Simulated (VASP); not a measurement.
# Cd4Se (Pm-3m) in VASP: a series of runs

Cd4Se is run at these levels: PBE; tasks: single point, relaxation of cell and atoms.

All numbers are computed with VASP 6.6.1; they aren't measurements. Logs are shortened: lines on timing, memory, paths and dates and some standing lists are left out, and cuts for length are marked.

## Step 1: The cell of the first run

The structure is cubic, space group Pm-3m (No. 221). The conventional cell has a = 5.383 Å, b = 5.383 Å, c = 5.383 Å, α = 90.00°, β = 90.00°, γ = 90.00°. Cd (site symmetry 4/mmm) has 2 Se at 2.69 Å within 3.5 Å. Cd (site symmetry m-3m) has 12 Cd at 3.81 Å and 8 Se at 4.66 Å within 5.0 Å. Within 3.5 Å of Se (site symmetry m-3m) lie 6 Cd at 2.69 Å.

## Step 2: Single point, PBE

INCAR

```
SYSTEM = Cd4Se
  PREC = Accurate
  ENCUT = 500
  EDIFF = 1E-6
  ISMEAR = 0
  SIGMA = 0.2
  LREAL = .False.
  LASPH = .True.
  NELM = 120
  ALGO = Normal
  ISIF = 2
  LWAVE = .False.
  LCHARG = .False.
  GGA = PE
  NBANDS = 35
  GGA_COMPAT = .False.
```

KPOINTS

```
regular mesh
0
Gamma
  3 3 3
  0 0 0
```

POSCAR

```
Cd4Se
1.0
    5.3827704215      0.0000000000      0.0000000000
    0.0000000000      5.3827704215      0.0000000000
    0.0000000000      0.0000000000      5.3827704215
Cd Se
4 1
Direct
    0.0000000000      0.5000000000      0.5000000000
    0.5000000000      0.0000000000      0.5000000000
    0.5000000000      0.5000000000      0.0000000000
    0.0000000000      0.0000000000      0.0000000000
    0.5000000000      0.5000000000      0.5000000000
```

Potentials or basis: VASP PAW PBE potentials, release 64 (Cd, Se).

Command:

```
$ cat potpaw_PBE.64/Cd/POTCAR potpaw_PBE.64/Se/POTCAR > POTCAR
$ mpirun -np 1 vasp_std > vasp.out
```

OUTCAR:

```text
SYSTEM = Cd4Se
   PREC = Accurate
   ENCUT = 500
   EDIFF = 1E-6
   ISMEAR = 0
   LREAL = .False.
   LASPH = .True.
   NELM = 120
   ISIF = 2
   GGA = PE

 ion  position               nearest neighbor table
   1  0.000  0.500  0.500-   5 2.69   5 2.69
   2  0.500  0.000  0.500-   5 2.69   5 2.69
   3  0.500  0.500  0.000-   5 2.69   5 2.69
   4  0.000  0.000  0.000-
   5  0.500  0.500  0.500-   1 2.69   2 2.69   3 2.69   3 2.69   2 2.69   1 2.69

  LATTYP: Found a simple cubic cell.
 ALAT       =     5.3827704215

  Lattice vectors:

 A1 = (   5.3827704215,   0.0000000000,   0.0000000000)
 A2 = (   0.0000000000,   5.3827704215,   0.0000000000)
 A3 = (   0.0000000000,   0.0000000000,   5.3827704215)

Analysis of symmetry for initial positions (statically):
=====================================================================
 Subroutine PRICEL returns:
 Original cell was already a primitive cell.

 Routine SETGRP: Setting up the symmetry group for a
 simple cubic supercell.

 Subroutine GETGRP returns: Found 48 space group operations
 (whereof 48 operations were pure point group operations)
 out of a pool of 48 trial point group operations.

The static configuration has the point symmetry O_h .

Analysis of symmetry for dynamics (positions and initial velocities):
=====================================================================
 Subroutine PRICEL returns:
 Original cell was already a primitive cell.

 Routine SETGRP: Setting up the symmetry group for a
 simple cubic supercell.

 Subroutine GETGRP returns: Found 48 space group operations
 (whereof 48 operations were pure point group operations)
 out of a pool of 48 trial point group operations.

The dynamic configuration has the point symmetry O_h .

 Subroutine INISYM returns: Found 48 space group operations
 (whereof 48 operations are pure point group operations),
 and found     1 'primitive' translations

----------------------------------------------------------------------------------------

                                     Primitive cell

  volume of cell :     155.9616

  direct lattice vectors                    reciprocal lattice vectors
     5.382770422  0.000000000  0.000000000     0.185777940  0.000000000  0.000000000
     0.000000000  5.382770422  0.000000000     0.000000000  0.185777940  0.000000000
     0.000000000  0.000000000  5.382770422     0.000000000  0.000000000  0.185777940

  length of vectors
     5.382770422  5.382770422  5.382770422     0.185777940  0.185777940  0.185777940

  position of ions in fractional coordinates (direct lattice)
     0.000000000  0.500000000  0.500000000
     0.500000000  0.000000000  0.500000000
     0.500000000  0.500000000  0.000000000
     0.000000000  0.000000000  0.000000000
     0.500000000  0.500000000  0.500000000

  ion indices of the primitive-cell ions
   primitive index   ion index
                 1           1
                 2           2
                 3           3
                 4           4
                 5           5

----------------------------------------------------------------------------------------

 KPOINTS: regular mesh

Automatic generation of k-mesh.
 Grid dimensions read from file:
 generate k-points for:    3    3    3

 Generating k-lattice:

  Cartesian coordinates                     Fractional coordinates (reciprocal lattice)
     0.061925980  0.000000000  0.000000000     0.333333333  0.000000000  0.000000000
     0.000000000  0.061925980  0.000000000     0.000000000  0.333333333  0.000000000
     0.000000000  0.000000000  0.061925980     0.000000000  0.000000000  0.333333333

  Length of vectors
     0.061925980  0.061925980  0.061925980

  Shift w.r.t. Gamma in fractional coordinates (k-lattice)
     0.000000000  0.000000000  0.000000000

 Subroutine IBZKPT returns following result:
 ===========================================

 Found      4 irreducible k-points:

 Following reciprocal coordinates:
            Coordinates               Weight
  0.000000  0.000000  0.000000      1.000000
  0.333333  0.000000  0.000000      6.000000
  0.333333  0.333333  0.000000     12.000000
  0.333333  0.333333  0.333333      8.000000
   k-points           NKPTS =      4   k-points in BZ     NKDIM =      4   number of bands    NBANDS=     35
   number of dos      NEDOS =    301   number of ions     NIONS =      5
   total plane-waves  NPLWV =  64000
   dimension x,y,z NGX =    40 NGY =   40 NGZ =   40
   dimension x,y,z NGXF=    80 NGYF=   80 NGZF=   80
   ions per type =               4   1
   NGX,Y,Z   is equivalent  to a cutoff of  12.35, 12.35, 12.35 a.u.
   NGXF,Y,Z  is equivalent  to a cutoff of  24.71, 24.71, 24.71 a.u.
 SYSTEM =  Cd4Se
   PREC   = accura    normal or accurate (medium, high low for compatibility)
   ISTART =      0    job   : 0-new  1-cont  2-samecut
   ICHARG =      2    charge: 1-file 2-atom 10-const
   ISPIN  =      1    spin polarized calculation?
   LNONCOLLINEAR =      F non collinear calculations
   LSORBIT =      F    spin-orbit coupling
   LASPH  =      T    aspherical Exc in radial PAW
   ENCUT  =  500.0 eV  36.75 Ry    6.06 a.u.   9.81  9.81  9.81*2*pi/ulx,y,z
   NELM   =    120;   NELMIN=  2; NELMDL= -5     # of ELM steps
   EDIFF  = 0.1E-05   stopping-criterion for ELM
   LREAL  =      F    real-space projection
   EDIFFG = 0.1E-04   stopping-criterion for IOM
   NSW    =      0    number of steps for IOM
   IBRION =     -1    ionic relax: 0-MD 1-quasi-New 2-CG
   NFREE  =      0    steps in history (QN), initial steepest desc. (CG)
   ISIF   =      2    stress and relaxation
   ISYM   =      2    0-nonsym 1-usesym 2-fastsym
   POTIM  = 0.5000    time-step for ionic-motion
   TEBEG  =    0.0;   TEEND  =   0.0 temperature during run
   PSTRESS=    0.0 pullay stress
   NELECT =      54.0000    total number of electrons
   NUPDOWN=      -1.0000    fix difference up-down
   EMIN   =  10.00;   EMAX   =-10.00  energy-range for DOS
   EFERMI =   0.00;   METHOD = LEGACY
   ISMEAR =     0;   SIGMA  =   0.20  broadening in eV -4-tet -1-fermi 0-gaus
   EFERMI_NEDOS =   21; number of points for ismear=-14 and -15
   IALGO  =     38    algorithm
   IMIX   =      4    mixing-type and parameters
     AMIX     =   0.40;   BMIX     =  1.00
     AMIX_MAG =   1.60;   BMIX_MAG =  1.00
  volume/ion in A,a.u.               =      31.19       210.50
  Fermi-wavevector in a.u.,A,eV,Ry     =   1.149565  2.172363 17.980097  1.321500
  Thomas-Fermi vector in A             =   2.286234
   LORBIT       =      0    0 simple, 1 ext, 2 COOP (PROOUT), +10 PAW based schemes
   GGA     = PE    functional components
   LHFCALC =     F    Hartree Fock is set to
   AEXX    =    0.0000 exact exchange contribution
   IVDW    =     0    specifies the selected vdW correction
   LEPSILON=     F    determine dielectric tensor
   LRPA    =     F    only Hartree local field effects (RPA)
 non-spin polarized calculation
 Gauss-broadening in eV      SIGMA  =   0.20
  energy-cutoff  :      500.00
  volume of cell :      155.96
 maximum number of plane-waves:      3972
 NGX is ok and might be reduce to    40

 number of electron      53.9999965 magnetization

 Free energy of the ion-electron system (eV)
  ---------------------------------------------------
  ext. energy  EPLUGINS =         0.00000000
  ---------------------------------------------------
  free energy    TOTEN  =        -4.93601807 eV

  energy without entropy =       -4.84203858  energy(sigma->0) =       -4.88902832

 E-fermi :   1.4725     XC(G=0):  -8.9662

 val. band max:        1.3436242173   @ k =   0.3333   0.3333   0.3333
 cond. band min:       1.5374827033   @ k =   0.3333   0.3333   0.0000
 fundamental gap:      0.1938584860
 Fermi energy:         1.4724693307

 k-point     1 :       0.0000    0.0000    0.0000
  band No.  band energies     occupation
      1     -13.4951      2.00000
      2      -7.7745      2.00000
      3      -7.7745      2.00000
      4      -7.7745      2.00000
      5      -7.6477      2.00000
      6      -7.6477      2.00000
      7      -7.5673      2.00000
      8      -7.5673      2.00000
      9      -7.4886      2.00000
     10      -7.4886      2.00000
     11      -7.4886      2.00000
     12      -7.3797      2.00000
     13      -7.3797      2.00000
     14      -7.3797      2.00000
     15      -7.3433      2.00000
     16      -7.1284      2.00000
     17      -6.8515      2.00000
     18      -6.8515      2.00000
     19      -6.8231      2.00000
     20      -6.8231      2.00000
     21      -6.8231      2.00000
     22      -3.3957      2.00000
     23      -3.3957      2.00000
     24      -3.3957      2.00000
     25      -3.1536      2.00000
     26      -0.0449      2.00000
     27      -0.0449      2.00000
     28       2.0229      0.00010
     29       2.9132      0.00000
     30       2.9132      0.00000
     31       2.9132      0.00000
     32       5.7195      0.00000
     33       5.7195      0.00000
     34       5.7195      0.00000
     35       7.6097      0.00000

 k-point     2 :       0.3333    0.0000    0.0000
  band No.  band energies     occupation
      1     -13.3761      2.00000
      2      -7.9469      2.00000
      3      -7.7599      2.00000
      4      -7.7033      2.00000
      5      -7.7033      2.00000
      6      -7.6416      2.00000
      7      -7.5484      2.00000
      8      -7.5181      2.00000
      9      -7.5130      2.00000
     10      -7.5130      2.00000
     11      -7.5020      2.00000
     12      -7.4631      2.00000
     13      -7.4631      2.00000
     14      -7.3823      2.00000
     15      -7.3796      2.00000
     16      -7.2166      2.00000
     17      -6.8617      2.00000
     18      -6.8601      2.00000
     19      -6.8601      2.00000
     20      -6.8577      2.00000
     21      -6.8244      2.00000
     22      -4.4226      2.00000
     23      -3.1697      2.00000
     24      -3.1697      2.00000
     25      -1.9871      2.00000
     26      -0.2709      2.00000
     27       0.1008      2.00000
     28       2.4659      0.00000
     29       2.7673      0.00000
     30       2.7673      0.00000
     31       4.2577      0.00000
     32       4.9948      0.00000
     33       4.9948      0.00000
     34       5.1799      0.00000
     35       7.1134      0.00000

 k-point     3 :       0.3333    0.3333    0.0000
  band No.  band energies     occupation
      1     -13.2513      2.00000
      2      -8.0223      2.00000
      3      -7.9772      2.00000
      4      -7.7485      2.00000
      5      -7.6557      2.00000
      6      -7.6259      2.00000
      7      -7.5506      2.00000
      8      -7.5396      2.00000
      9      -7.5139      2.00000
     10      -7.4926      2.00000
     11      -7.4897      2.00000
     12      -7.4710      2.00000
     13      -7.4548      2.00000
     14      -7.4383      2.00000
     15      -7.3983      2.00000
     16      -7.3772      2.00000
     17      -6.8639      2.00000
     18      -6.8601      2.00000
     19      -6.8566      2.00000
     20      -6.8553      2.00000
     21      -6.8550      2.00000
     22      -4.1725      2.00000
     23      -3.8587      2.00000
     24      -2.9689      2.00000
     25      -1.2635      2.00000
     26      -0.6629      2.00000
     27       1.5375      0.64572
     28       1.6309      0.26248
     29       3.0884      0.00000
     30       3.1833      0.00000
     31       3.6780      0.00000
     32       4.0805      0.00000
     33       4.7470      0.00000
     34       5.8220      0.00000
     35       6.7160      0.00000

 k-point     4 :       0.3333    0.3333    0.3333
  band No.  band energies     occupation
      1     -13.1193      2.00000
      2      -8.0834      2.00000
      3      -8.0834      2.00000
      4      -7.9805      2.00000
      5      -7.6236      2.00000
      6      -7.6236      2.00000
      7      -7.5733      2.00000
      8      -7.5567      2.00000
      9      -7.5535      2.00000
     10      -7.5535      2.00000
     11      -7.5406      2.00000
     12      -7.4488      2.00000
     13      -7.4488      2.00000
     14      -7.4267      2.00000
     15      -7.4267      2.00000
     16      -7.3678      2.00000
     17      -6.8696      2.00000
     18      -6.8696      2.00000
     19      -6.8677      2.00000
     20      -6.8439      2.00000
     21      -6.8439      2.00000
     22      -3.8961      2.00000
     23      -3.5593      2.00000
     24      -3.5593      2.00000
     25      -1.0522      2.00000
     26       0.8823      1.99997
     27       0.8823      1.99997
     28       1.3436      1.63774
     29       2.3447      0.00000
     30       2.3447      0.00000
     31       2.5297      0.00000
     32       6.3632      0.00000
     33       6.4430      0.00000
     34       6.4430      0.00000
     35       7.3801      0.00000

------------------------ aborting loop because EDIFF is reached ----------------------------------------

  FORCE on cell =-STRESS in cart. coord.  units (eV):
  Direction    XX          YY          ZZ          XY          YZ          ZX
  --------------------------------------------------------------------------------------
  -------------------------------------------------------------------------------------
  Total        0.4350060      0.4350060      0.4350060     -0.0000000     -0.0000000      0.0000000
  in kB        4.4687728      4.4687728      4.4687728     -0.0000000     -0.0000000      0.0000000
  external PRESSURE =       4.4687728 kB  Pullay stress =       0.0000000 kB

 VOLUME and BASIS-vectors are now :
 -----------------------------------------------------------------------------
  energy-cutoff  :      500.00
  volume of cell :      155.96
      direct lattice vectors                 reciprocal lattice vectors
     5.382770422  0.000000000  0.000000000     0.185777940  0.000000000  0.000000000
     0.000000000  5.382770422  0.000000000     0.000000000  0.185777940  0.000000000
     0.000000000  0.000000000  5.382770422     0.000000000  0.000000000  0.185777940

 POSITION                                       TOTAL-FORCE (eV/Angst)
 -----------------------------------------------------------------------------------
      0.00000      2.69139      2.69139         0.000000      0.000000      0.000000
      2.69139      0.00000      2.69139         0.000000      0.000000      0.000000
      2.69139      2.69139      0.00000         0.000000      0.000000      0.000000
      0.00000      0.00000      0.00000         0.000000      0.000000      0.000000
      2.69139      2.69139      2.69139         0.000000      0.000000      0.000000
 -----------------------------------------------------------------------------------
    total drift:                               -0.000000     -0.000000     -0.000000

  FREE ENERGIE OF THE ION-ELECTRON SYSTEM (eV)
  ---------------------------------------------------
  free  energy   TOTEN  =        -4.9360180650 eV

  energy  without entropy=       -4.8420385757  energy(sigma->0) =       -4.88902832
```

Wall time 22 s (1 thread of Intel Xeon (Emerald Rapids), shared host); peak memory 0.23 GiB.

What came out:

| Property | Result |
| --- | --- |
| Free energy | -4.9360 eV |
| Pressure | 0.4 GPa |
| Band gap on the k mesh | zero (bands 27 and 28 overlap by 0.19 eV) |

Caveat: the k points lie up to 0.39 Å⁻¹ apart; semilocal functionals underestimate gaps, and a narrow one can read as zero.

(Part 1 of 2 ends here.)

The gap in the log of VASP goes by the Fermi energy; the results here count the filled bands.